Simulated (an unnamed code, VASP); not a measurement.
# SnO2 in VASP and in the unnamed code

```xyz
3
Lattice="3.1889 0.0000 0.0000 -1.5945 2.7617 0.0000 0.0000 0.0000 28.5337" Properties=species:S:1:pos:R:3 pbc="T T T"
Sn    0.0000    0.0000    9.0000
O     0.0000    1.8411    9.9912
O     1.5945    0.9206    8.0088
```

Alike in both runs: task single point; functional LDA; k mesh 12 × 12 × 1; no spin polarisation.

|  | VASP | unnamed code |
| --- | --- | --- |
| version | VASP 6.6.1 | unnamed code |
| potentials or method | VASP PAW LDA potentials, release 64 (Sn_d, O) | plane waves, PAW |
| plane-wave cutoff (eV) | 520 | 420 |
| occupations | gaussian, width 0.01 eV | fixed |
| valence electrons in the cell | 26 | 26 |

VASP gave:

```
gap on the k mesh at the Fermi level (eV) : 2.75
rms of the force components (eV/Å)        : 0.034
```

What did the unnamed code give for the same quantities?

gap on the k mesh at the Fermi level (eV): 2.75; rms of the force components (eV/Å): 0.064.

LDA's correlation is that of Perdew and Zunger in VASP and of Perdew and Wang (1992) in the unnamed code. Atom by atom the forces differ by 0.030 eV/Å (rms over components).

How long it took:

|  | VASP | unnamed code |
| --- | --- | --- |
| wall time | not given | 3.5 s |
| run on | 1 core | 2 threads |
| processor | Intel Xeon 6975P-C (Granite Rapids) | not recorded |
| launch command | `mpirun -np 1 vasp_std > vasp.out` | `dft run input.yaml --threads 2 --pin off --max-ram 29491MiB --backend cpu --events-out ev --progress --plain --runs-dir out` |

Each run was timed once on a shared host, so it is rough. A time includes anything else that the run computed. The unnamed code was a development build.
